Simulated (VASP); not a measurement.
# SrO in VASP: single point with PBEsol

Aim: the single point of SrO with PBEsol.

All numbers are computed with VASP 6.6.1; they aren't measurements. Logs are shortened: lines on timing, memory, paths and dates and some standing lists are left out, and cuts for length are marked.

### 1 The cell of the first run

The typed cell holds 8 atoms: a = 3.914 Å, b = 7.835 Å, c = 7.835 Å, α = 59.92°, β = 60.03°, γ = 60.03°.

### 2 Single point, PBEsol

Contents of INCAR:

```
PREC = Accurate
ENCUT = 520
EDIFF = 1E-7
ISMEAR = -1
SIGMA = 0.05
LREAL = F
LASPH = T
NELM = 100
ALGO = Normal
ISIF = 2
LWAVE = F
LCHARG = T
GGA = PS
LELF = T
LVHAR = T
NBANDS = 42
```

Contents of KPOINTS:

```
regular mesh
0
Gamma
  6 6 6
```

Contents of POSCAR:

```
SrO
1.0
    0.0001049106      2.7677799995      2.7674763490
    5.5463699628      0.0004890407      5.5346245893
    5.5459685321      5.5349047475      0.0008037616
Sr O
4 4
Direct
    0.0000986789     -0.0028570866     -0.0052475430
    0.0000792727     -0.0028508410      0.4947537724
    0.0001033467      0.4971425523     -0.0052543976
    0.0000831957      0.4971489806      0.4947465944
    0.2501214796      0.1221358993      0.1197220881
    0.2501088420      0.1221423176      0.6197217840
    0.2501288773      0.6221362911      0.1197162435
    0.2501109335      0.6221418535      0.6197155928
```

Potentials or basis: VASP PAW PBE potentials, release 64 (Sr_sv, O).

Started as:

```
cat potpaw_PBE.64/Sr_sv/POTCAR potpaw_PBE.64/O/POTCAR > POTCAR
mpirun -np 1 vasp_std > vasp.out
```

OUTCAR:

```text
PREC = Accurate
   ENCUT = 520
   EDIFF = 1E-7
   ISMEAR = -1
   LREAL = F
   LASPH = T
   NELM = 100
   ISIF = 2
   GGA = PS

 ion  position               nearest neighbor table
   1  0.000  0.997  0.995-   6 2.40   7 2.40   5 2.40   5 2.40   4 3.91   4 3.91   2 3.92   2 3.92
                             2 3.92   2 3.92   3 3.92   3 3.92   3 3.92   3 3.92
   2  0.000  0.997  0.495-   5 2.40   8 2.40   6 2.40   6 2.40   3 3.91   3 3.91   1 3.92   1 3.92
                             1 3.92   1 3.92   4 3.92   4 3.92   4 3.92   4 3.92
   3  0.000  0.497  0.995-   8 2.40   5 2.40   7 2.40   7 2.40   2 3.91   2 3.91   4 3.92   4 3.92
                             4 3.92   4 3.92   1 3.92   1 3.92   1 3.92   1 3.92
   4  0.000  0.497  0.495-   7 2.40   6 2.40   8 2.40   8 2.40   1 3.91   1 3.91   3 3.92   3 3.92
                             3 3.92   3 3.92   2 3.92   2 3.92   2 3.92   2 3.92
   5  0.250  0.122  0.120-   2 2.40   3 2.40   1 2.40   1 2.40
   6  0.250  0.122  0.620-   1 2.40   4 2.40   2 2.40   2 2.40
   7  0.250  0.622  0.120-   4 2.40   1 2.40   3 2.40   3 2.40
   8  0.250  0.622  0.620-   3 2.40   2 2.40   4 2.40   4 2.40

  LATTYP: Found a triclinic cell.
 ALAT       =     7.8346821607
 B/A-ratio  =     0.4995757615
 C/A-ratio  =     0.8663957375
 COS(alpha) =     0.0000245933
 COS(beta)  =     0.2904450651
 COS(gamma) =     0.4994885809

  Lattice vectors:

 A1 = (  -5.5457587109,   0.0006552515,   5.5341489364)
 A2 = (   0.0001049106,   2.7677799995,   2.7674763490)
 A3 = (  -5.5462650522,   2.7672909588,  -2.7671482403)

Analysis of symmetry for initial positions (statically):
=====================================================================
 Subroutine PRICEL returns:
 Original cell was already a primitive cell.

 Routine SETGRP: Setting up the symmetry group for a
 triclinic supercell.

 Subroutine GETGRP returns: Found  1 space group operations
 (whereof  1 operations were pure point group operations)
 out of a pool of  2 trial point group operations.

The static configuration has the point symmetry C_1 .

Analysis of symmetry for dynamics (positions and initial velocities):
=====================================================================
 Subroutine PRICEL returns:
 Original cell was already a primitive cell.

 Routine SETGRP: Setting up the symmetry group for a
 triclinic supercell.

 Subroutine GETGRP returns: Found  1 space group operations
 (whereof  1 operations were pure point group operations)
 out of a pool of  2 trial point group operations.

The dynamic configuration has the point symmetry C_1 .

 Subroutine INISYM returns: Found  1 space group operations
 (whereof  1 operations are pure point group operations),
 and found     1 'primitive' translations

----------------------------------------------------------------------------------------

                                     Primitive cell

  volume of cell :     169.8913

  direct lattice vectors                    reciprocal lattice vectors
     0.000104911  2.767780000  2.767476349    -0.180313083  0.180647275  0.180679774
     5.546369963  0.000489041  5.534624589     0.090148793 -0.090342112  0.090348607
     5.545968532  5.534904747  0.000803762     0.090159249  0.090345234 -0.090358565

  length of vectors
     3.914017307  7.835450807  7.835364584     0.312716208  0.156369348  0.156382933

  position of ions in fractional coordinates (direct lattice)
     0.000098679  0.997142913  0.994752457
     0.000079273  0.997149159  0.494753772
     0.000103347  0.497142552  0.994745602
     0.000083196  0.497148981  0.494746594
     0.250121480  0.122135899  0.119722088
     0.250108842  0.122142318  0.619721784
     0.250128877  0.622136291  0.119716244
     0.250110933  0.622141853  0.619715593

  ion indices of the primitive-cell ions
   primitive index   ion index
                 1           1
                 2           2
                 3           3
                 4           4
                 5           5
                 6           6
                 7           7
                 8           8

----------------------------------------------------------------------------------------

 KPOINTS: regular mesh

Automatic generation of k-mesh.
 Grid dimensions read from file:
 generate k-points for:    6    6    6

 Generating k-lattice:

  Cartesian coordinates                     Fractional coordinates (reciprocal lattice)
    -0.030052180  0.030107879  0.030113296     0.166666667  0.000000000 -0.000000000
     0.015024799 -0.015057019  0.015058101     0.000000000  0.166666667 -0.000000000
     0.015026542  0.015057539 -0.015059761    -0.000000000  0.000000000  0.166666667

  Length of vectors
     0.052119368  0.026061558  0.026063822

  Shift w.r.t. Gamma in fractional coordinates (k-lattice)
     0.000000000  0.000000000  0.000000000

 Subroutine IBZKPT returns following result:
 ===========================================

 Found    112 irreducible k-points:

 Following reciprocal coordinates:
            Coordinates               Weight
  0.000000  0.000000  0.000000      1.000000
  0.166667  0.000000 -0.000000      2.000000
  0.333333  0.000000 -0.000000      2.000000
  0.500000 -0.000000 -0.000000      1.000000
 -0.000000  0.166667 -0.000000      2.000000
  0.166667  0.166667 -0.000000      2.000000
[... 16 lines left out ...]
  0.333333  0.000000  0.166667      2.000000
  0.500000 -0.000000  0.166667      2.000000
 [... further k-points ...]
   k-points           NKPTS =    112   k-points in BZ     NKDIM =    112   number of bands    NBANDS=     42
   number of dos      NEDOS =    301   number of ions     NIONS =      8
   total plane-waves  NPLWV = 108000
   dimension x,y,z NGX =    30 NGY =   60 NGZ =   60
   dimension x,y,z NGXF=    60 NGYF=  120 NGZF=  120
   ions per type =               4   4
   NGX,Y,Z   is equivalent  to a cutoff of  12.74, 12.73, 12.73 a.u.
   NGXF,Y,Z  is equivalent  to a cutoff of  25.48, 25.46, 25.46 a.u.
 SYSTEM =  unknown system
   PREC   = accura    normal or accurate (medium, high low for compatibility)
   ISTART =      0    job   : 0-new  1-cont  2-samecut
   ICHARG =      2    charge: 1-file 2-atom 10-const
   ISPIN  =      1    spin polarized calculation?
   LNONCOLLINEAR =      F non collinear calculations
   LSORBIT =      F    spin-orbit coupling
   LASPH  =      T    aspherical Exc in radial PAW
   ENCUT  =  520.0 eV  38.22 Ry    6.18 a.u.   7.28 14.57 14.57*2*pi/ulx,y,z
   NELM   =    100;   NELMIN=  2; NELMDL= -5     # of ELM steps
   EDIFF  = 0.1E-06   stopping-criterion for ELM
   LREAL  =      F    real-space projection
   EDIFFG = 0.1E-05   stopping-criterion for IOM
   NSW    =      0    number of steps for IOM
   IBRION =     -1    ionic relax: 0-MD 1-quasi-New 2-CG
   NFREE  =      0    steps in history (QN), initial steepest desc. (CG)
   ISIF   =      2    stress and relaxation
   ISYM   =      2    0-nonsym 1-usesym 2-fastsym
   POTIM  = 0.5000    time-step for ionic-motion
   TEBEG  =    0.0;   TEEND  =   0.0 temperature during run
   PSTRESS=    0.0 pullay stress
   NELECT =      64.0000    total number of electrons
   NUPDOWN=      -1.0000    fix difference up-down
   EMIN   =  10.00;   EMAX   =-10.00  energy-range for DOS
   EFERMI =   0.00;   METHOD = LEGACY
   ISMEAR =    -1;   SIGMA  =   0.05  broadening in eV -4-tet -1-fermi 0-gaus
   EFERMI_NEDOS =   21; number of points for ismear=-14 and -15
   IALGO  =     38    algorithm
   IMIX   =      4    mixing-type and parameters
     AMIX     =   0.40;   BMIX     =  1.00
     AMIX_MAG =   1.60;   BMIX_MAG =  1.00
  volume/ion in A,a.u.               =      21.24       143.31
  Fermi-wavevector in a.u.,A,eV,Ry     =   1.182346  2.234309 19.020146  1.397941
  Thomas-Fermi vector in A             =   2.318602
   LORBIT       =      0    0 simple, 1 ext, 2 COOP (PROOUT), +10 PAW based schemes
   GGA     = PS    functional components
   LHFCALC =     F    Hartree Fock is set to
   AEXX    =    0.0000 exact exchange contribution
   IVDW    =     0    specifies the selected vdW correction
   LEPSILON=     F    determine dielectric tensor
   LRPA    =     F    only Hartree local field effects (RPA)
 non-spin polarized calculation
  energy-cutoff  :      520.00
  volume of cell :      169.89
 maximum number of plane-waves:      4622
 NGX is ok and might be reduce to    30

 number of electron      64.0000000 magnetization

 Free energy of the ion-electron system (eV)
  ---------------------------------------------------
  ext. energy  EPLUGINS =         0.00000000
  ---------------------------------------------------
  free energy    TOTEN  =       -49.08300296 eV

  energy without entropy =      -49.08300296  energy(sigma->0) =      -49.08300296

 E-fermi :   1.4287     XC(G=0):  -8.9596

 val. band max:        0.2276279568   @ k =   0.1667   0.3333  -0.0000
 cond. band min:       2.6879775092   @ k =   0.0000   0.0000   0.0000
 fundamental gap:      2.4603495524
 Fermi energy:         1.4287176981

 k-point     1 :       0.0000    0.0000    0.0000
  band No.  band energies     occupation
      1     -31.7731      2.00000
      2     -31.7030      2.00000
      3     -31.7030      2.00000
      4     -31.6803      2.00000
      5     -16.0210      2.00000
      6     -15.8403      2.00000
[... 34 lines left out ...]
     41       7.8962      0.00000
     42       7.9004      0.00000

 k-point     2 :       0.1667    0.0000   -0.0000
  band No.  band energies     occupation
      1     -31.7557      2.00000
      2     -31.6972      2.00000
      3     -31.6972      2.00000
      4     -31.6860      2.00000
      5     -15.9484      2.00000
      6     -15.8541      2.00000
[... 34 lines left out ...]
     41       7.8993      0.00000
     42       8.2067      0.00000

 k-point     3 :       0.3333    0.0000   -0.0000
  band No.  band energies     occupation
      1     -31.7207      2.00000
      2     -31.6974      2.00000
      3     -31.6856      2.00000
      4     -31.6856      2.00000
      5     -15.9462      2.00000
      6     -15.9461      2.00000
[... 34 lines left out ...]
     41       7.7297      0.00000
     42       8.1116      0.00000

 k-point     4 :       0.5000   -0.0000   -0.0000
  band No.  band energies     occupation
      1     -31.7030      2.00000
      2     -31.7030      2.00000
      3     -31.6798      2.00000
      4     -31.6798      2.00000
      5     -16.0182      2.00000
      6     -16.0181      2.00000
[... 844 lines left out ...]
     41       7.8132      0.00000
     42       7.9728      0.00000

 k-point    23 :       0.3333    0.0000    0.1667
  band No.  band energies     occupation
      1     -31.7234      2.00000
      2     -31.6916      2.00000
      3     -31.6915      2.00000
      4     -31.6829      2.00000
      5     -15.9595      2.00000
      6     -15.8935      2.00000
[... 34 lines left out ...]
     41       8.1236      0.00000
     42       8.1830      0.00000

 k-point    24 :       0.5000   -0.0000    0.1667
  band No.  band energies     occupation
      1     -31.7015      2.00000
      2     -31.7015      2.00000
      3     -31.6814      2.00000
      4     -31.6814      2.00000
      5     -15.9976      2.00000
      6     -15.9974      2.00000
[... 34 lines left out ...]
     41       7.9729      0.00000
     42       7.9738      0.00000

 [... further k-points ...]

------------------------ aborting loop because EDIFF is reached ----------------------------------------

  FORCE on cell =-STRESS in cart. coord.  units (eV):
  Direction    XX          YY          ZZ          XY          YZ          ZX
  --------------------------------------------------------------------------------------
  -------------------------------------------------------------------------------------
  Total        0.5654325      0.5876695      0.5887894      0.0008093     -0.0048450     -0.0026972
  in kB        5.3323695      5.5420779      5.5526396      0.0076325     -0.0456914     -0.0254362
  external PRESSURE =       5.4756957 kB  Pullay stress =       0.0000000 kB

 VOLUME and BASIS-vectors are now :
 -----------------------------------------------------------------------------
  energy-cutoff  :      520.00
  volume of cell :      169.89
      direct lattice vectors                 reciprocal lattice vectors
     0.000104911  2.767780000  2.767476349    -0.180313083  0.180647275  0.180679774
     5.546369963  0.000489041  5.534624589     0.090148793 -0.090342112  0.090348607
     5.545968532  5.534904747  0.000803762     0.090159249  0.090345234 -0.090358565

 POSITION                                       TOTAL-FORCE (eV/Angst)
 -----------------------------------------------------------------------------------
     11.04739      5.50662      5.51988        -0.000007     -0.000094     -0.000020
      8.27445      2.73912      5.51946        -0.000134     -0.000016      0.000114
      8.27416      5.50635      2.75258         0.000101     -0.000013      0.000020
      5.50122      2.73885      2.75216        -0.000042      0.000018      0.000095
      1.34141      1.35499      1.36828         0.000033      0.000078     -0.000010
      4.11443      4.12241      1.36868         0.000036      0.000011     -0.000086
      4.11457      1.35522      4.13561        -0.000031      0.000002     -0.000057
      6.88758      4.12262      4.13600         0.000044      0.000014     -0.000056
 -----------------------------------------------------------------------------------
    total drift:                                0.000149      0.000226     -0.000266

  FREE ENERGIE OF THE ION-ELECTRON SYSTEM (eV)
  ---------------------------------------------------
  free  energy   TOTEN  =       -49.0830029569 eV

  energy  without entropy=      -49.0830029568  energy(sigma->0) =      -49.08300296
```

It took 18 min on 1 thread of Intel Xeon Platinum 8488C (Sapphire Rapids), shared host; peak memory 0.72 GiB.

Results:

* Free energy: -49.0830 eV
* Pressure: 0.5 GPa
* Band gap on the k mesh: 2.46 eV

Caveat: the structure was generated, so it needn't be the stable form of SrO; the PAW data sets were made with another functional, which shifts forces and pressure a little.
